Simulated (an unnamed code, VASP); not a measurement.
## One calculation of In, two programs

```
In
1.0
     6.36557    0.00000    0.00000
    -3.18279    5.51275    0.00000
     0.00000    0.00000    3.19372
In
4
Direct
  0.47248 0.00000 0.00000
  0.00000 0.47248 0.00000
  0.52752 0.52752 0.00000
  0.00000 0.00000 0.50000
```

Alike in both runs: functional PBE; k mesh 12 × 12 × 14; occupations gaussian, width 0.1 eV; no spin polarisation.

The unnamed code relaxed the structure, and its values are those at the end. VASP's run is a single point on that final structure, the one shown.

|  | VASP | unnamed code |
| --- | --- | --- |
| version | VASP 6.6.1 | unnamed code |
| potentials or method | VASP PAW PBE potentials, release 64 (In_d) | scalar-relativistic, plane waves, PAW |
| plane-wave cutoff (eV) | 520 | 420 |
| valence electrons in the cell | 52 | 52 |

```tsv
	VASP	unnamed code	unnamed code less VASP
gap on the k mesh at the Fermi level (eV)	none	none	-
pressure (GPa)	0.0	0.0	+0.02
```

A gap of «none» marks a metal or a gap that the smearing closes.

Cost of the runs:

|  | unnamed code | VASP |
| --- | --- | --- |
| wall time | 140 s | not given |
| run on | 1 thread | 1 core |
| processor | Intel Xeon Platinum 8259CL (Skylake/Cascade Lake) | Intel Xeon 6975P-C (Granite Rapids) |
| launch command | `dft run input.yaml --threads 1 --pin off --max-ram 3072MiB --backend cpu --events-out ev --progress --plain --runs-dir out` | `mpirun -np 1 vasp_std > vasp.out` |

Each run was timed once on a host shared with other jobs, which can slow it. The unnamed code's time covers its whole relaxation, of 3 steps. The unnamed code was a development build.
